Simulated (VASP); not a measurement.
**Al: single point with PBEsol**

Al:

```xyz
16
Lattice="-1.4181 -2.4563 9.3221 1.4181 -2.4563 0.0000 8.9276 5.1543 0.1274" Properties=species:S:1:pos:R:3 pbc="T T T"
Al    1.1524   -0.9722    0.0000
Al    2.5705    1.4841    0.0000
Al    5.4068    1.4841    0.0000
Al    6.8250    3.9404    0.0000
Al    8.2431    3.1216    2.3305
Al    2.5705   -1.7910    2.3305
Al    3.9887    0.6653    2.3305
Al    6.8250    0.6653    2.3305
Al    8.2431    1.4841    4.6611
Al    1.1524   -0.9722    4.6611
Al    3.9887   -0.9722    4.6611
Al    5.4068    1.4841    4.6611
Al    1.1524   -2.6097    6.9916
Al    2.5705   -0.1534    6.9916
Al    5.4068   -0.1534    6.9916
Al    6.8250    2.3029    6.9916
```

This cell differs from its parent crystal: the distance across one plane changed.

| Property | Result |
| --- | --- |
| Program | VASP 6.6.1 |
| Task | single point |
| Functional | PBEsol |
| Potentials or basis | VASP PAW PBE potentials, release 64 (Al) |
| Cutoff | 520 eV |
| k mesh | 5 × 17 × 5 |
| Occupations | gaussian, width 0.15 eV |
| Spin | no spin polarisation |
| Dipole correction | no |
| Further INCAR settings | LREAL = Auto; ALGO = Fast; EDIFF = 1e-06; NBANDS = 38; ISYM = 0 |

| Property | Result |
| --- | --- |
| Pressure | -2.3 GPa |
| Largest force | 0.643 eV/Å |
| Band gap on the k mesh | zero (bands 24 and 25 overlap by 2.40 eV) |

Forces in eV/Å, atoms in the order of the input:
```
Al  -0.534 -0.308 -0.183
Al   0.033  0.021 -0.042
Al  -0.003 -0.002  0.001
Al   0.360  0.207  0.047
Al   0.512  0.296  0.031
Al  -0.371 -0.213  0.002
Al   0.016  0.007  0.005
Al  -0.043 -0.025  0.007
Al   0.459  0.264  0.178
Al  -0.460 -0.267 -0.161
Al   0.044  0.025  0.015
Al  -0.077 -0.042 -0.016
Al  -0.430 -0.247 -0.216
Al   0.020  0.012  0.021
Al   0.013  0.007 -0.006
Al   0.460  0.264  0.318
```

Stress tensor (GPa, compression positive):
```
-2.77 -0.52 -0.30
-0.52 -2.05 -0.24
-0.30 -0.24 -1.93
```

Levels at points of the mesh, in eV from the Fermi level:
| k point | band 22 | band 23 | band 24 | band 25 | band 26 | band 27 |
| --- | --- | --- | --- | --- | --- | --- |
| (0.00, 0.00, 0.00) | -1.23 | -1.03 | 1.27 | 1.39 | 1.81 | 2.02 |

It took 64 min on 1 thread of Oxide Virtual Turin-like Processor, on a shared host, peak memory 1.2 GiB.

Caveat: the cell differs from its parent crystal (the distance across one plane changed); the PAW data sets were made with another functional, which shifts forces and pressure a little.
